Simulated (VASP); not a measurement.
# Ag3P2 (P-4m2) in VASP: further runs

Runs on Ag3P2. Level: PBE. Tasks: single point, relaxation of cell and atoms.

Program: VASP 6.6.1. These are calculated values, not measurements. Logs are shortened: lines on timing, memory, paths and dates and some standing lists are left out, and cuts for length are marked.

## Step 1: The cell of the first run

The structure is tetragonal, space group P-4m2 (No. 115). The conventional cell has a = 4.177 Å, b = 4.177 Å, c = 5.939 Å, α = 90.00°, β = 90.00°, γ = 90.00°. Ag (site symmetry -4m2) has 4 P at 2.54 Å and 2 Ag at 2.97 Å within 3.4 Å. Within 3.4 Å of Ag (site symmetry -4m2) lie 4 P at 2.58 Å and 4 Ag at 2.95 Å. Within 3.4 Å of Ag (site symmetry -4m2) lie 4 P at 2.58 Å and 6 Ag at 2.95 to 2.97 Å. P (site symmetry 2mm) has 6 Ag at 2.54 to 2.58 Å within 3.4 Å.

## Step 2: Single point, PBE (atoms taken out)

Contents of INCAR:

```
SYSTEM = Ag3P2
  ALGO = Normal
  EDIFF = 1E-6
  ENCUT = 500
  GGA = PE
  GGA_COMPAT = .False.
  ISIF = 2
  ISMEAR = 0
  LASPH = .True.
  LCHARG = .False.
  LREAL = .False.
  LWAVE = .False.
  NBANDS = 30
  NELM = 120
  PREC = Accurate
  SIGMA = 0.1
```

Contents of KPOINTS:

```
k-points
0
Gamma
  4 4 4
  0 0 0
```

Contents of POSCAR:

```
Ag3P2
1.0
    4.1774393814      0.0000000000      0.0000000000
    0.0000000000      4.1774393814      0.0000000000
    0.0000000000      0.0000000000      5.9392797319
Ag P
3 2
Direct
    0.0000000000      0.0000000000      0.0000000000
    0.5000000000      0.5000000000      0.5000000000
    0.0000000000      0.0000000000      0.5000000000
    0.5000000000      0.0000000000      0.7553650737
    0.0000000000      0.5000000000      0.2446349263
```

Potentials or basis: VASP PAW PBE potentials, release 64 (Ag, P).

Command:

```console
$ cat potpaw_PBE.64/Ag/POTCAR potpaw_PBE.64/P/POTCAR > POTCAR
$ mpirun -np 1 vasp_std > vasp.out
```

OUTCAR:

```text
SYSTEM = Ag3P2
   EDIFF = 1E-6
   ENCUT = 500
   GGA = PE
   ISIF = 2
   ISMEAR = 0
   LASPH = .True.
   LREAL = .False.
   NELM = 120
   PREC = Accurate

 ion  position               nearest neighbor table
   1  0.000  0.000  0.000-   4 2.54   5 2.54   5 2.54   4 2.54   3 2.97   3 2.97
   2  0.500  0.500  0.500-   4 2.58   5 2.58   4 2.58   5 2.58   3 2.95   3 2.95   3 2.95   3 2.95

   3  0.000  0.000  0.500-   4 2.58   5 2.58   5 2.58   4 2.58   2 2.95   2 2.95   2 2.95   2 2.95
                             1 2.97   1 2.97
   4  0.500  0.000  0.755-   1 2.54   1 2.54   3 2.58   2 2.58   2 2.58   3 2.58
   5  0.000  0.500  0.245-   1 2.54   1 2.54   3 2.58   2 2.58   3 2.58   2 2.58

  LATTYP: Found a simple tetragonal cell.
 ALAT       =     4.1774393814
 C/A-ratio  =     1.4217512667

  Lattice vectors:

 A1 = (   4.1774393814,   0.0000000000,   0.0000000000)
 A2 = (   0.0000000000,   4.1774393814,   0.0000000000)
 A3 = (   0.0000000000,   0.0000000000,   5.9392797319)

Analysis of symmetry for initial positions (statically):
=====================================================================
 Subroutine PRICEL returns:
 Original cell was already a primitive cell.

 Routine SETGRP: Setting up the symmetry group for a
 simple tetragonal supercell.

 Subroutine GETGRP returns: Found  8 space group operations
 (whereof  8 operations were pure point group operations)
 out of a pool of 16 trial point group operations.

The static configuration has the point symmetry D_2d.

Analysis of symmetry for dynamics (positions and initial velocities):
=====================================================================
 Subroutine PRICEL returns:
 Original cell was already a primitive cell.

 Routine SETGRP: Setting up the symmetry group for a
 simple tetragonal supercell.

 Subroutine GETGRP returns: Found  8 space group operations
 (whereof  8 operations were pure point group operations)
 out of a pool of 16 trial point group operations.

The dynamic configuration has the point symmetry D_2d.

 Subroutine INISYM returns: Found  8 space group operations
 (whereof  8 operations are pure point group operations),
 and found     1 'primitive' translations

----------------------------------------------------------------------------------------

                                     Primitive cell

  volume of cell :     103.6464

  direct lattice vectors                    reciprocal lattice vectors
     4.177439381  0.000000000  0.000000000     0.239381092  0.000000000  0.000000000
     0.000000000  4.177439381  0.000000000     0.000000000  0.239381092  0.000000000
     0.000000000  0.000000000  5.939279732     0.000000000  0.000000000  0.168370585

  length of vectors
     4.177439381  4.177439381  5.939279732     0.239381092  0.239381092  0.168370585

  position of ions in fractional coordinates (direct lattice)
     0.000000000  0.000000000  0.000000000
     0.500000000  0.500000000  0.500000000
     0.000000000  0.000000000  0.500000000
     0.500000000  0.000000000  0.755365074
     0.000000000  0.500000000  0.244634926

  ion indices of the primitive-cell ions
   primitive index   ion index
                 1           1
                 2           2
                 3           3
                 4           4
                 5           5

----------------------------------------------------------------------------------------

 KPOINTS: k-points

Automatic generation of k-mesh.
 Grid dimensions read from file:
 generate k-points for:    4    4    4

 Generating k-lattice:

  Cartesian coordinates                     Fractional coordinates (reciprocal lattice)
     0.059845273  0.000000000  0.000000000     0.250000000  0.000000000  0.000000000
     0.000000000  0.059845273  0.000000000     0.000000000  0.250000000  0.000000000
     0.000000000  0.000000000  0.042092646     0.000000000  0.000000000  0.250000000

  Length of vectors
     0.059845273  0.059845273  0.042092646

  Shift w.r.t. Gamma in fractional coordinates (k-lattice)
     0.000000000  0.000000000  0.000000000

 Subroutine IBZKPT returns following result:
 ===========================================

 Found     18 irreducible k-points:

 Following reciprocal coordinates:
            Coordinates               Weight
  0.000000  0.000000  0.000000      1.000000
  0.250000  0.000000  0.000000      4.000000
  0.500000  0.000000  0.000000      2.000000
  0.250000  0.250000  0.000000      4.000000
  0.500000  0.250000  0.000000      4.000000
  0.500000  0.500000  0.000000      1.000000
[... 10 lines left out ...]
  0.500000  0.250000  0.500000      4.000000
  0.500000  0.500000  0.500000      1.000000
   k-points           NKPTS =     18   k-points in BZ     NKDIM =     18   number of bands    NBANDS=     30
   number of dos      NEDOS =    301   number of ions     NIONS =      5
   total plane-waves  NPLWV =  43200
   dimension x,y,z NGX =    30 NGY =   30 NGZ =   48
   dimension x,y,z NGXF=    60 NGYF=   60 NGZF=   96
   ions per type =               3   2
   NGX,Y,Z   is equivalent  to a cutoff of  11.94, 11.94, 13.44 a.u.
   NGXF,Y,Z  is equivalent  to a cutoff of  23.88, 23.88, 26.87 a.u.
 SYSTEM =  Ag3P2
   PREC   = accura    normal or accurate (medium, high low for compatibility)
   ISTART =      0    job   : 0-new  1-cont  2-samecut
   ICHARG =      2    charge: 1-file 2-atom 10-const
   ISPIN  =      1    spin polarized calculation?
   LNONCOLLINEAR =      F non collinear calculations
   LSORBIT =      F    spin-orbit coupling
   LASPH  =      T    aspherical Exc in radial PAW
   ENCUT  =  500.0 eV  36.75 Ry    6.06 a.u.   7.62  7.62 10.83*2*pi/ulx,y,z
   NELM   =    120;   NELMIN=  2; NELMDL= -5     # of ELM steps
   EDIFF  = 0.1E-05   stopping-criterion for ELM
   LREAL  =      F    real-space projection
   EDIFFG = 0.1E-04   stopping-criterion for IOM
   NSW    =      0    number of steps for IOM
   IBRION =     -1    ionic relax: 0-MD 1-quasi-New 2-CG
   NFREE  =      0    steps in history (QN), initial steepest desc. (CG)
   ISIF   =      2    stress and relaxation
   ISYM   =      2    0-nonsym 1-usesym 2-fastsym
   POTIM  = 0.5000    time-step for ionic-motion
   TEBEG  =    0.0;   TEEND  =   0.0 temperature during run
   PSTRESS=    0.0 pullay stress
   NELECT =      43.0000    total number of electrons
   NUPDOWN=      -1.0000    fix difference up-down
   EMIN   =  10.00;   EMAX   =-10.00  energy-range for DOS
   EFERMI =   0.00;   METHOD = LEGACY
   ISMEAR =     0;   SIGMA  =   0.10  broadening in eV -4-tet -1-fermi 0-gaus
   EFERMI_NEDOS =   21; number of points for ismear=-14 and -15
   IALGO  =     38    algorithm
   IMIX   =      4    mixing-type and parameters
     AMIX     =   0.40;   BMIX     =  1.00
     AMIX_MAG =   1.60;   BMIX_MAG =  1.00
  volume/ion in A,a.u.               =      20.73       139.89
  Fermi-wavevector in a.u.,A,eV,Ry     =   1.220992  2.307341 20.283870  1.490822
  Thomas-Fermi vector in A             =   2.356190
   LORBIT       =      0    0 simple, 1 ext, 2 COOP (PROOUT), +10 PAW based schemes
   GGA     = PE    functional components
   LHFCALC =     F    Hartree Fock is set to
   AEXX    =    0.0000 exact exchange contribution
   IVDW    =     0    specifies the selected vdW correction
   LEPSILON=     F    determine dielectric tensor
   LRPA    =     F    only Hartree local field effects (RPA)
 non-spin polarized calculation
 Gauss-broadening in eV      SIGMA  =   0.10
  energy-cutoff  :      500.00
  volume of cell :      103.65
 maximum number of plane-waves:      2661
   NGX = 15   NGY = 15   NGZ = 21

 number of electron      43.0000034 magnetization

 Free energy of the ion-electron system (eV)
  ---------------------------------------------------
  ext. energy  EPLUGINS =         0.00000000
  ---------------------------------------------------
  free energy    TOTEN  =       -17.29516620 eV

  energy without entropy =      -17.28379754  energy(sigma->0) =      -17.28948187

 E-fermi :   5.4084     XC(G=0): -10.2679

 val. band max:        5.3467512172   @ k =   0.5000   0.0000   0.2500
 cond. band min:       5.4728157926   @ k =   0.2500   0.2500   0.0000
 fundamental gap:      0.1260645754
 Fermi energy:         5.4083918339

 k-point     1 :       0.0000    0.0000    0.0000
  band No.  band energies     occupation
      1      -5.7575      2.00000
      2      -4.7251      2.00000
      3      -0.5835      2.00000
      4      -0.4887      2.00000
      5      -0.4887      2.00000
      6      -0.3389      2.00000
[... 22 lines left out ...]
     29      11.1194      0.00000
     30      14.7373      0.00000

 k-point     2 :       0.2500    0.0000    0.0000
  band No.  band energies     occupation
      1      -5.4888      2.00000
      2      -4.7390      2.00000
      3      -0.5171      2.00000
      4      -0.4149      2.00000
      5      -0.2448      2.00000
      6      -0.0976      2.00000
[... 22 lines left out ...]
     29      11.7836      0.00000
     30      13.5338      0.00000

 k-point     3 :       0.5000    0.0000    0.0000
  band No.  band energies     occupation
      1      -5.0188      2.00000
      2      -4.9365      2.00000
      3      -0.4362      2.00000
      4      -0.2776      2.00000
      5       0.1956      2.00000
      6       0.2742      2.00000
[... 22 lines left out ...]
     29      12.5212      0.00000
     30      13.1547      0.00000

 k-point     4 :       0.2500    0.2500    0.0000
  band No.  band energies     occupation
      1      -5.2568      2.00000
      2      -4.7154      2.00000
      3      -0.7551      2.00000
      4      -0.2029      2.00000
      5      -0.1234      2.00000
      6       0.1901      2.00000
[... 418 lines left out ...]
     29      12.4825      0.00000
     30      13.0587      0.00000

 k-point    17 :       0.5000    0.2500    0.5000
  band No.  band energies     occupation
      1      -4.8486      2.00000
      2      -4.8200      2.00000
      3      -0.2484      2.00000
      4      -0.0099      2.00000
      5       0.1033      2.00000
      6       0.3537      2.00000
[... 22 lines left out ...]
     29      12.7813      0.00000
     30      13.1125      0.00000

 k-point    18 :       0.5000    0.5000    0.5000
  band No.  band energies     occupation
      1      -4.7112      2.00000
      2      -4.7112      2.00000
      3      -0.3675      2.00000
      4      -0.2157      2.00000
      5       0.2385      2.00000
      6       0.4435      2.00000
[... 22 lines left out ...]
     29      12.1639      0.00000
     30      12.1639      0.00000

------------------------ aborting loop because EDIFF is reached ----------------------------------------

  FORCE on cell =-STRESS in cart. coord.  units (eV):
  Direction    XX          YY          ZZ          XY          YZ          ZX
  --------------------------------------------------------------------------------------
  -------------------------------------------------------------------------------------
  Total       -0.1022295     -0.1022295     -0.0753686      0.0000000      0.0000000      0.0000000
  in kB       -1.5802752     -1.5802752     -1.1650557      0.0000000      0.0000000      0.0000000
  external PRESSURE =      -1.4418687 kB  Pullay stress =       0.0000000 kB

 VOLUME and BASIS-vectors are now :
 -----------------------------------------------------------------------------
  energy-cutoff  :      500.00
  volume of cell :      103.65
      direct lattice vectors                 reciprocal lattice vectors
     4.177439381  0.000000000  0.000000000     0.239381092  0.000000000  0.000000000
     0.000000000  4.177439381  0.000000000     0.000000000  0.239381092  0.000000000
     0.000000000  0.000000000  5.939279732     0.000000000  0.000000000  0.168370585

 POSITION                                       TOTAL-FORCE (eV/Angst)
 -----------------------------------------------------------------------------------
      0.00000      0.00000      0.00000         0.000000      0.000000      0.000000
      2.08872      2.08872      2.96964        -0.000000     -0.000000      0.000000
      0.00000      0.00000      2.96964         0.000000      0.000000      0.000000
      2.08872      0.00000      4.48632        -0.000000      0.000000     -0.018015
      0.00000      2.08872      1.45296        -0.000000      0.000000      0.018015
 -----------------------------------------------------------------------------------
    total drift:                                0.000000      0.000000      0.000000

  FREE ENERGIE OF THE ION-ELECTRON SYSTEM (eV)
  ---------------------------------------------------
  free  energy   TOTEN  =       -17.2951661959 eV

  energy  without entropy=      -17.2837975435  energy(sigma->0) =      -17.28948187
```

Wall time 48 s (1 thread of Intel Xeon (Emerald Rapids), shared host); peak memory 0.21 GiB.

Results:

- Free energy: -17.2952 eV
- Pressure: -0.1 GPa
- Largest force: 0.018 eV/Å
- Band gap on the k mesh: zero (an odd number of electrons rules out a gap without spin polarisation)

Forces in eV/Å, atoms in the order of the input:
```
Ag   0.000  0.000  0.000
Ag   0.000  0.000  0.000
Ag   0.000  0.000  0.000
P    0.000  0.000 -0.018
P    0.000  0.000  0.018
```

Levels at points of the mesh, in eV from the Fermi level:
```
           k point  band 17  band 18  band 19  band 20  band 21  band 22  band 23  band 24  band 25  band 26
(0.00, 0.00, 0.00)    -2.94    -2.07    -1.40    -1.40     1.64     1.65     1.77     1.77     3.44     4.06
(0.50, 0.00, 0.00)    -3.86    -2.44    -2.25    -1.04    -0.88     0.37     0.79     3.72     4.97     5.83
(0.50, 0.50, 0.00)    -3.56    -2.42    -1.74    -1.55    -1.43    -1.43    -1.06     2.95     3.60     3.60
(0.00, 0.00, 0.50)    -2.94    -0.87    -0.52    -0.31    -0.31     0.52     0.52     3.57     3.88     4.52
(0.50, 0.00, 0.50)    -3.89    -3.75    -3.55     0.61     0.80     0.81     0.92     2.23     3.61     5.71
(0.50, 0.50, 0.50)    -3.47    -3.14    -2.24    -2.24    -1.73    -1.56    -1.14     5.77     5.77     5.95
```

Caveat: the k points lie up to 0.38 Å⁻¹ apart, too coarse for converged energies and pressures of a metal; the cell differs from its parent crystal (atoms taken out).

## Step 3: Single point, PBE (atoms taken out)

Contents of INCAR:

```
PREC = Accurate
ENCUT = 500
EDIFF = 1E-6
ISMEAR = 0
SIGMA = 0.1
LREAL = False
LASPH = True
NELM = 120
ALGO = Normal
ISIF = 2
LWAVE = False
LCHARG = False
GGA = PE
NBANDS = 30
GGA_COMPAT = False
```

Contents of KPOINTS:

```
Automatic mesh
0
Gamma
  4 4 4
```

Contents of POSCAR:

```
Ag3P2
1.0
    4.4139805200      0.0000000000      0.0000000000
    0.0000000000      4.4139805200      0.0000000000
    0.0000000000      0.0000000000      6.2423111100
Ag P
3 2
Direct
    0.0000000000      0.0000000000      0.0000000000
    0.5000000000      0.5000000000      0.5000000000
    0.0000000000      0.0000000000      0.5000000000
    0.5000000000      0.0000000000      0.7500000000
    0.0000000000      0.5000000000      0.2500000000
```

Potentials or basis: VASP PAW PBE potentials, release 64 (Ag, P).

Command:

```console
$ cat potpaw_PBE.64/Ag/POTCAR potpaw_PBE.64/P/POTCAR > POTCAR
$ mpirun -np 1 vasp_std > vasp.out
```

It took 38 s on 1 thread of Intel Xeon (Emerald Rapids), shared host; peak memory 0.23 GiB.

It converged, with:

```yaml
Free_energy: -16.7868 eV
Pressure: -7.8 GPa
Largest_force: 0.401 eV/Å
Band_gap_on_the_k_mesh: zero (an odd number of electrons rules out a gap without spin polarisation)
```

Forces in eV/Å, atoms in the order of the input:
```
Ag   0.000  0.000  0.000
Ag   0.000  0.000  0.000
Ag   0.000  0.000  0.000
P    0.000  0.000 -0.401
P    0.000  0.000  0.401
```

Stress tensor (GPa, compression positive):
```
-8.03  0.00  0.00
 0.00 -8.03  0.00
 0.00  0.00 -7.43
```

Levels at points of the mesh, in eV from the Fermi level:
```tsv
k point	band 18	band 19	band 20	band 21	band 22	band 23	band 24	band 25
(0.00, 0.00, 0.00)	-1.92	-1.11	-1.11	1.16	1.33	1.38	1.38	3.27
(0.50, 0.00, 0.00)	-2.27	-2.08	-0.95	-0.64	0.29	0.61	3.26	4.50
(0.50, 0.50, 0.00)	-2.28	-1.53	-1.38	-1.12	-1.12	-0.75	2.65	3.53
(0.00, 0.00, 0.50)	-1.08	-0.58	-0.29	-0.29	0.48	0.48	3.20	3.40
(0.50, 0.00, 0.50)	-3.35	-3.13	0.51	0.59	0.62	0.68	1.77	3.32
(0.50, 0.50, 0.50)	-2.64	-1.71	-1.70	-1.70	-1.53	-0.87	5.25	5.39
```

Caveat: the cell differs from its parent crystal (atoms taken out); the cell stands under tension.

## Step 4: Relaxation of cell and atoms, PBE (atoms taken out)

Contents of INCAR:

```
ALGO = Normal
EDIFF = 1E-7
EDIFFG = -0.04
ENCUT = 500
GGA = PE
GGA_COMPAT = False
IBRION = 2
ISIF = 3
ISMEAR = 0
LASPH = True
LCHARG = False
LREAL = False
LWAVE = False
NELM = 120
NELMIN = 4
NSW = 90
PREC = Accurate
SIGMA = 0.1
```

Contents of KPOINTS:

```
k-points
0
Gamma
  4 4 4
```

POSCAR is that of step 3.

Command:

```console
$ cat potpaw_PBE.64/Ag/POTCAR potpaw_PBE.64/P/POTCAR > POTCAR
$ mpirun -np 1 vasp_std > vasp.out
```

It took 2.8 min on 1 thread of Intel Xeon (Emerald Rapids), shared host; peak memory 0.24 GiB.

Results (log left out):

```yaml
Free_energy: -17.3011 eV
Relaxed_volume: 20.72 Å³/atom
Relaxed_cell: a = 4.173 Å, b = 4.173 Å, c = 5.949 Å, α = 90.00°, β = 90.00°, γ = 90.00°
Space_group_after_relaxing_to_0.1_Å: P-4m2 (No. 115)
Energy_gained_by_relaxing: 102.9 meV/atom
Ionic_steps: 6
Pressure_after_relaxing: -0.2 GPa
Largest_force_after_relaxing: 0.019 eV/Å
Band_gap_on_the_k_mesh: zero (an odd number of electrons rules out a gap without spin polarisation)
```

Forces in eV/Å, atoms in the order of the input:
```
Ag   0.000  0.000  0.000
Ag   0.000  0.000  0.000
Ag   0.000  0.000  0.000
P    0.000  0.000 -0.019
P    0.000  0.000  0.019
```

Stress tensor (GPa, compression positive):
```
-0.12  0.00  0.00
 0.00 -0.12  0.00
 0.00  0.00 -0.23
```

The path:
```csv
step,energy change (eV),largest force (eV/Å),pressure (GPa),volume (Å³)
1,0.0000,0.4010,-7.83,121.62
2,-0.4836,0.4541,1.97,101.87
3,-0.5004,0.2922,-0.08,104.46
4,-0.5002,0.2731,-0.32,104.79
5,-0.5070,0.1942,-0.29,104.46
6,-0.5143,0.0194,-0.16,103.60
```

Final structure:
```yaml
crystal:
  lattice:
    - [4.17312, 0.00000, 0.00000]
    - [0.00000, 4.17312, 0.00000]
    - [0.00000, 0.00000, 5.94922]
  atoms:
    - { symbol: Ag, position: [0.00000, 0.00000, 0.00000] }
    - { symbol: Ag, position: [0.50000, 0.50000, 0.50000] }
    - { symbol: Ag, position: [0.00000, 0.00000, 0.50000] }
    - { symbol: P, position: [0.50000, 0.00000, 0.75542] }
    - { symbol: P, position: [0.00000, 0.50000, 0.24458] }
```

Levels at points of the mesh, in eV from the Fermi level:
```tsv
k point	band 18	band 19	band 20	band 21	band 22	band 23	band 24	band 25
(0.00, 0.00, 0.00)	-2.09	-1.39	-1.39	1.63	1.65	1.78	1.78	3.46
(0.50, 0.00, 0.00)	-2.44	-2.25	-1.05	-0.88	0.38	0.80	3.73	4.98
(0.50, 0.50, 0.00)	-2.41	-1.74	-1.54	-1.42	-1.42	-1.07	2.94	3.60
(0.00, 0.00, 0.50)	-0.87	-0.53	-0.30	-0.30	0.53	0.53	3.57	3.88
(0.50, 0.00, 0.50)	-3.75	-3.55	0.61	0.81	0.82	0.92	2.24	3.61
(0.50, 0.50, 0.50)	-3.13	-2.24	-2.24	-1.72	-1.55	-1.14	5.77	5.86
```

Caveat: the cell differs from its parent crystal (atoms taken out).

## Step 5: Overview

```tsv
task	cell	gap on the mesh (eV)	pressure (GPa)	largest force (eV/Å)
single point	a = 4.177, b = 4.177, c = 5.939 Å, 5 atoms, atomic positions A	none	-0.1	0.02
single point	a = 4.414, b = 4.414, c = 6.242 Å, 5 atoms, atomic positions B	none	-7.8	0.40
relaxation of cell and atoms	relaxed from a = 4.414, b = 4.414, c = 6.242 Å, 5 atoms, atomic positions B	none	-0.2	0.02
```

Alike in all rows: level PBE; potentials or basis VASP PAW PBE potentials, release 64 (Ag, P); no spin polarisation; k mesh 4 × 4 × 4; cutoff (eV) 500; smearing gaussian 0.1 eV.

Caveats: some runs use coarse meshes; the cell stands under tension (at least some runs).

Absolute energies hang on the potentials; compare differences alone.

The gap in the log of VASP goes by the Fermi energy; the results here count the filled bands.